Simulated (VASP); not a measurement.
Runs of VASP 6.6.1 on Be. The structure is that of space group P6_3/mmc (No. 194), or close to it. The cells are those of the table. 

```csv
task,cell,k mesh,gap on the mesh (eV),pressure (GPa)
single point,"a = 2.224, b = 2.224, c = 3.474 Å, angles 90.0, 90.0, 120.0°, 2 atoms",9 × 9 × 6,none,(a)
relaxation of shape and atoms at fixed volume,"relaxed from a = 2.168, b = 2.168, c = 3.431 Å, angles 90.0, 90.0, 120.0°, 2 atoms",21 × 21 × 12,none,9.4
single point,"a = 2.282, b = 2.282, c = 3.593 Å, angles 90.0, 90.0, 120.0°, 2 atoms",21 × 21 × 12,none,-9.8
single point,"a = 2.143, b = 2.143, c = 3.400 Å, angles 90.0, 90.0, 120.0°, 2 atoms",21 × 21 × 12,none,15.0
single point,"a = 2.259, b = 2.259, c = 3.563 Å, angles 90.0, 90.0, 120.0°, 2 atoms",21 × 21 × 12,none,-6.9
relaxation of shape and atoms at fixed volume,"relaxed from a = 2.144, b = 2.144, c = 3.396 Å, angles 90.0, 90.0, 120.0°, 2 atoms",21 × 21 × 12,none,15.0
single point,"a = 2.191, b = 2.191, c = 3.467 Å, angles 90.0, 90.0, 120.0°, 2 atoms",21 × 21 × 12,none,4.5
```

Alike in all rows: level PBE+D3(BJ); potentials or basis VASP PAW PBE potentials, release 64 (Be); no spin polarisation; cutoff (eV) 600; smearing gaussian 0.1 eV.

Q: Estimate the missing entries.

A: (a) 0.2.

Caveats: some runs use coarse meshes; the cell stands under tension (at least some runs); the cell stands under pressure (at least some runs).

A gap of «none» marks levels without a gap at the run's occupations.

Wall-clock times with 2 atoms in the input: PBE+D3(BJ) single point (5 runs), 5.1 to 44 s each; PBE+D3(BJ) cell relaxation (2 runs), 18 to 34 s each. They ran on one MPI rank of Intel Xeon (Emerald Rapids) or Intel Xeon 8481C. Launch command: `mpirun -np 1 vasp_std > vasp.out`. The times give a sense of scale, and aren't a controlled comparison. The hosts were shared with other jobs.
